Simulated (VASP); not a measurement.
Bi2Pb3:

```
Bi Pb
1.0
     5.67829    0.00000    0.00000
     0.00000    5.67829    0.00000
     0.00000    0.00000    5.67829
Bi Pb
2 3
Direct
  0.50000 0.50000 0.50000
  0.00000 0.00000 0.00000
  0.00000 0.50000 0.50000
  0.50000 0.00000 0.50000
  0.50000 0.50000 0.00000
```

The cell was generated, and may not be a known phase.

* Program: VASP 6.6.1
* Task: relaxation of cell and atoms
* Functional: PBE
* Potentials or basis: VASP PAW PBE potentials, release 64 (Bi_d, Pb_d)
* Cutoff: 500 eV
* k mesh: 3 × 3 × 3
* Occupations: gaussian, width 0.2 eV
* Spin: no spin polarisation

At the start: pressure 7.7 GPa; volume 36.62 Å³/atom.

**Question.** How do energy, volume and symmetry change on relaxing?

**Answer.** Over 3 steps the energy falls by 159.4 meV/atom and the volume is 44.38 Å³/atom (+21.2 %); space group Pm-3m (No. 221, to 0.1 Å) before and after.

Step by step:
| step | energy change (eV) | largest force (eV/Å) | pressure (GPa) | volume (Å³) |
| --- | --- | --- | --- | --- |
| 1 | 0.0000 | 0.0000 | 7.74 | 183.08 |
| 2 | -0.7527 | 0.0000 | -1.18 | 234.04 |
| 3 | -0.7970 | 0.0000 | 0.07 | 221.90 |

Final structure:
```
CELL_PARAMETERS angstrom
6.05418 0.00000 0.00000
0.00000 6.05418 0.00000
0.00000 0.00000 6.05418
ATOMIC_POSITIONS crystal
Bi 0.50000 0.50000 0.50000
Bi 0.00000 0.00000 0.00000
Pb 0.00000 0.50000 0.50000
Pb 0.50000 0.00000 0.50000
Pb 0.50000 0.50000 0.00000
```

Caveat: the k points lie up to 0.35 Å⁻¹ apart in the final cell; the volume moved by over 15 % at a fixed basis, so the end points are rough.

The PBE cell relaxation behind this (5 atoms in its input) needed 2.2 min (wall time) on one MPI rank of Intel Xeon 8481C. Command: `mpirun -np 1 vasp_std > vasp.out`. The host was shared with other jobs, which can slow a run.
